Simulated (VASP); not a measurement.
# SrTiO3 (Pm-3m) in VASP: notebook

Runs on SrTiO3. Level: PBEsol. Tasks: single point.

All numbers are computed with VASP 6.6.1; they aren't measurements. Logs are shortened: lines on timing, memory, paths and dates and some standing lists are left out, and cuts for length are marked.

## (1) The cell of the first run

It takes space group Pm-3m (No. 221, cubic). Conventional cell: a = 3.905 Å, b = 3.905 Å, c = 3.905 Å, α = 90.00°, β = 90.00°, γ = 90.00°. Sr (site symmetry m-3m) has 12 O at 2.76 Å and 8 Ti at 3.38 Å within 3.6 Å. Ti (site symmetry m-3m) has 6 O at 1.95 Å within 2.6 Å. Within 2.6 Å of O (site symmetry 4/mmm) lie 2 Ti at 1.95 Å.

## (2) Single point, PBEsol (11.91 Å³/atom)

Contents of INCAR:

```
PREC     = Accurate       # precision mode
ENCUT    = 600            # plane-wave cutoff, eV
EDIFF    = 1E-6           # SCF threshold, eV
ISMEAR   = 0              # smearing method
SIGMA    = 0.01           # smearing width, eV
LREAL    = F              # projectors in reciprocal space
LASPH    = T              # aspherical terms in the spheres
NELM     = 120            # most SCF steps
ALGO     = Normal         # electronic algorithm
ISIF     = 2              # what is computed and relaxed
LWAVE    = F              # write WAVECAR
LCHARG   = T              # write CHGCAR
GGA      = PS             # functional
LELF     = T              # ELF
LVHAR    = T            
NBANDS   = 28             # bands
GGA_COMPAT= F
```

Contents of KPOINTS:

```
Automatic mesh
0
Gamma
  8 8 8
```

Contents of POSCAR:

```
SrTiO3
1.0
    3.9050000000      0.0000000000      0.0000000000
    0.0000000000      3.9050000000      0.0000000000
    0.0000000000      0.0000000000      3.9050000000
Sr Ti O
1 1 3
Direct
    0.5000000000      0.5000000000      0.5000000000
    0.0000000000      0.0000000000      0.0000000000
    0.5000000000      0.0000000000      0.0000000000
    0.0000000000      0.5000000000      0.0000000000
    0.0000000000      0.0000000000      0.5000000000
```

Potentials or basis: VASP PAW PBE potentials, release 64 (Sr_sv, Ti_sv, O).

Started as:

```
$ cat potpaw_PBE.64/Sr_sv/POTCAR potpaw_PBE.64/Ti_sv/POTCAR potpaw_PBE.64/O/POTCAR > POTCAR
$ mpirun -np 1 vasp_std > vasp.out
```

OUTCAR:

```text
PREC = Accurate
   ENCUT = 600
   EDIFF = 1E-6
   ISMEAR = 0
   LREAL = F
   LASPH = T
   NELM = 120
   ISIF = 2
   GGA = PS

 ion  position               nearest neighbor table
   1  0.500  0.500  0.500-   3 2.76   4 2.76   5 2.76   3 2.76   4 2.76   3 2.76   5 2.76   3 2.76
                             4 2.76   5 2.76   4 2.76   5 2.76   2 3.38   2 3.38   2 3.38   2 3.38
   2  0.000  0.000  0.000-   3 1.95   4 1.95   5 1.95   5 1.95   4 1.95   3 1.95   1 3.38   1 3.38
                             1 3.38   1 3.38   1 3.38   1 3.38   1 3.38   1 3.38
   3  0.500  0.000  0.000-   2 1.95   2 1.95   1 2.76   1 2.76   1 2.76   1 2.76
   4  0.000  0.500  0.000-   2 1.95   2 1.95   1 2.76   1 2.76   1 2.76   1 2.76
   5  0.000  0.000  0.500-   2 1.95   2 1.95   1 2.76   1 2.76   1 2.76   1 2.76

  LATTYP: Found a simple cubic cell.
 ALAT       =     3.9050000000

  Lattice vectors:

 A1 = (   3.9050000000,   0.0000000000,   0.0000000000)
 A2 = (   0.0000000000,   3.9050000000,   0.0000000000)
 A3 = (   0.0000000000,   0.0000000000,   3.9050000000)

Analysis of symmetry for initial positions (statically):
=====================================================================
 Subroutine PRICEL returns:
 Original cell was already a primitive cell.

 Routine SETGRP: Setting up the symmetry group for a
 simple cubic supercell.

 Subroutine GETGRP returns: Found 48 space group operations
 (whereof 48 operations were pure point group operations)
 out of a pool of 48 trial point group operations.

The static configuration has the point symmetry O_h .

Analysis of symmetry for dynamics (positions and initial velocities):
=====================================================================
 Subroutine PRICEL returns:
 Original cell was already a primitive cell.

 Routine SETGRP: Setting up the symmetry group for a
 simple cubic supercell.

 Subroutine GETGRP returns: Found 48 space group operations
 (whereof 48 operations were pure point group operations)
 out of a pool of 48 trial point group operations.

The dynamic configuration has the point symmetry O_h .

 Subroutine INISYM returns: Found 48 space group operations
 (whereof 48 operations are pure point group operations),
 and found     1 'primitive' translations

----------------------------------------------------------------------------------------

                                     Primitive cell

  volume of cell :      59.5474

  direct lattice vectors                    reciprocal lattice vectors
     3.905000000  0.000000000  0.000000000     0.256081946  0.000000000  0.000000000
[... 97 lines left out ...]
   NFREE  =      0    steps in history (QN), initial steepest desc. (CG)
   ISIF   =      2    stress and relaxation
   ISYM   =      2    0-nonsym 1-usesym 2-fastsym
   POTIM  = 0.5000    time-step for ionic-motion
   TEBEG  =    0.0;   TEEND  =   0.0 temperature during run
   PSTRESS=    0.0 pullay stress
   NELECT =      40.0000    total number of electrons
   NUPDOWN=      -1.0000    fix difference up-down
   EMIN   =  10.00;   EMAX   =-10.00  energy-range for DOS
   EFERMI =   0.00;   METHOD = LEGACY
   ISMEAR =     0;   SIGMA  =   0.01  broadening in eV -4-tet -1-fermi 0-gaus
   EFERMI_NEDOS =   21; number of points for ismear=-14 and -15
   IALGO  =     38    algorithm
   IMIX   =      4    mixing-type and parameters
     AMIX     =   0.40;   BMIX     =  1.00
     AMIX_MAG =   1.60;   BMIX_MAG =  1.00
  volume/ion in A,a.u.               =      11.91        80.37
  Fermi-wavevector in a.u.,A,eV,Ry     =   1.433751  2.709397 27.968714  2.055642
  Thomas-Fermi vector in A             =   2.553235
   LORBIT       =      0    0 simple, 1 ext, 2 COOP (PROOUT), +10 PAW based schemes
   GGA     = PS    functional components
   LHFCALC =     F    Hartree Fock is set to
   AEXX    =    0.0000 exact exchange contribution
   IVDW    =     0    specifies the selected vdW correction
   LEPSILON=     F    determine dielectric tensor
   LRPA    =     F    only Hartree local field effects (RPA)
 non-spin polarized calculation
 Gauss-broadening in eV      SIGMA  =   0.01
  energy-cutoff  :      600.00
  volume of cell :       59.55
 maximum number of plane-waves:      2008
 NGX is ok and might be reduce to    32

 number of electron      39.9999979 magnetization

 Free energy of the ion-electron system (eV)
  ---------------------------------------------------
  ext. energy  EPLUGINS =         0.00000000
  ---------------------------------------------------
  free energy    TOTEN  =       -42.02115095 eV

  energy without entropy =      -42.02115095  energy(sigma->0) =      -42.02115095

 E-fermi :   4.1386     XC(G=0): -11.5395

 val. band max:        4.0238820979   @ k =   0.5000   0.5000   0.5000
 cond. band min:       5.8263591619   @ k =   0.0000   0.0000   0.0000
 fundamental gap:      1.8024770640
 Fermi energy:         4.1385996095

 k-point     1 :       0.0000    0.0000    0.0000
  band No.  band energies     occupation
      1     -52.1760      2.00000
      2     -28.6200      2.00000
      3     -28.5381      2.00000
      4     -28.5381      2.00000
      5     -28.5381      2.00000
      6     -13.3356      2.00000
[... 733 lines left out ...]
     27      12.2149      0.00000
     28      12.7275      0.00000

 [... further k-points ...]

------------------------ aborting loop because EDIFF is reached ----------------------------------------

  FORCE on cell =-STRESS in cart. coord.  units (eV):
  Direction    XX          YY          ZZ          XY          YZ          ZX
  --------------------------------------------------------------------------------------
  -------------------------------------------------------------------------------------
  Total       -0.5410155     -0.5410155     -0.5410155     -0.0000000      0.0000000      0.0000000
  in kB      -14.5565081    -14.5565081    -14.5565081     -0.0000000      0.0000000      0.0000000
  external PRESSURE =     -14.5565081 kB  Pullay stress =       0.0000000 kB

 VOLUME and BASIS-vectors are now :
 -----------------------------------------------------------------------------
  energy-cutoff  :      600.00
  volume of cell :       59.55
      direct lattice vectors                 reciprocal lattice vectors
     3.905000000  0.000000000  0.000000000     0.256081946  0.000000000  0.000000000
     0.000000000  3.905000000  0.000000000     0.000000000  0.256081946  0.000000000
     0.000000000  0.000000000  3.905000000     0.000000000  0.000000000  0.256081946

 POSITION                                       TOTAL-FORCE (eV/Angst)
 -----------------------------------------------------------------------------------
      1.95250      1.95250      1.95250         0.000000      0.000000      0.000000
      0.00000      0.00000      0.00000         0.000000      0.000000      0.000000
      1.95250      0.00000      0.00000         0.000000      0.000000      0.000000
      0.00000      1.95250      0.00000         0.000000      0.000000      0.000000
      0.00000      0.00000      1.95250         0.000000      0.000000      0.000000
 -----------------------------------------------------------------------------------
    total drift:                                0.000000      0.000000     -0.000000

  FREE ENERGIE OF THE ION-ELECTRON SYSTEM (eV)
  ---------------------------------------------------
  free  energy   TOTEN  =       -42.0211509453 eV

  energy  without entropy=      -42.0211509453  energy(sigma->0) =      -42.02115095
```

Run time: 57 s. Hardware: 1 thread of Intel Xeon 8481C, shared host; peak memory 0.22 GiB.

Results:

* Free energy: -42.0212 eV
* Pressure: -1.5 GPa
* Band gap on the k mesh: 1.80 eV (least direct gap 2.16 eV)

Levels at points of the mesh, in eV from the valence-band top:
```tsv
k point	band 18	band 19	band 20	band 21	band 22	band 23
(0.00, 0.00, 0.00)	-0.36	-0.36	-0.36	1.80	1.80	1.80
(0.50, 0.00, 0.00)	-2.03	-0.74	-0.74	1.98	3.78	3.78
(0.50, 0.50, 0.00)	-1.59	-1.59	-0.10	3.79	3.79	4.24
(0.50, 0.50, 0.50)	0.00	0.00	0.00	4.47	4.47	4.47
```

Caveat: the PAW data sets were made with another functional, which shifts forces and pressure a little. A k mesh can miss the band edges.

## (3) Single point, PBEsol (11.55 Å³/atom)

This run uses another cell than the first one, of 11.55 Å³/atom.

Contents of INCAR:

```
SYSTEM = SrTiO3
ALGO     = Normal         ! electronic algorithm
EDIFF    = 1E-6           ! SCF threshold, eV
ENCUT    = 600            ! plane-wave cutoff, eV
GGA      = PS             ! functional
GGA_COMPAT= .FALSE.      
ISIF     = 2              ! what is computed and relaxed
ISMEAR   = 0              ! smearing method
LASPH    = .TRUE.         ! aspherical terms in the spheres
LCHARG   = .FALSE.        ! write CHGCAR
LREAL    = .FALSE.        ! projectors in reciprocal space
LWAVE    = .FALSE.        ! write WAVECAR
NBANDS   = 28             ! bands
NELM     = 120            ! most SCF steps
PREC     = Accurate       ! precision mode
SIGMA    = 0.01           ! smearing width, eV
```

Contents of KPOINTS:

```
k-points
0
G
  8 8 8
  0 0 0
```

Edit POSCAR of step 2 so:

```diff
@@ -2,5 +2,5 @@
 1.0
-    3.9050000000      0.0000000000      0.0000000000
-    0.0000000000      3.9050000000      0.0000000000
-    0.0000000000      0.0000000000      3.9050000000
+    3.8655528586      0.0000000000      0.0000000000
+    0.0000000000      3.8655528586      0.0000000000
+    0.0000000000      0.0000000000      3.8655528586
 Sr Ti O
```

Potentials or basis: VASP PAW PBE potentials, release 64 (Sr_sv, Ti_sv, O).

Started as:

```
$ cat potpaw_PBE.64/Sr_sv/POTCAR potpaw_PBE.64/Ti_sv/POTCAR potpaw_PBE.64/O/POTCAR > POTCAR
$ mpirun -np 1 vasp_std > vasp.out
```

It used 47 s of CPU time on 1 thread of Intel Xeon 8481C (shared host).

The run converged. Its results:

```yaml
Free_energy: -42.0016 eV
Pressure: 4.4 GPa
Band_gap_on_the_k_mesh: 1.85 eV (least direct gap 2.19 eV)
```

Levels at points of the mesh, in eV from the valence-band top:
```tsv
k point	band 17	band 18	band 19	band 20	band 21	band 22	band 23	band 24
(0.00, 0.00, 0.00)	-1.24	-0.34	-0.34	-0.34	1.85	1.85	1.85	4.55
(0.50, 0.00, 0.00)	-2.47	-2.13	-0.73	-0.73	2.05	3.94	3.94	4.58
(0.50, 0.50, 0.00)	-1.72	-1.62	-1.62	-0.10	3.95	3.95	4.41	5.59
(0.50, 0.50, 0.50)	-3.87	0.00	0.00	0.00	4.66	4.66	4.66	6.98
```

Caveat: the cell stands under pressure; the PAW data sets were made with another functional, which shifts forces and pressure a little. A k mesh can miss the band edges.
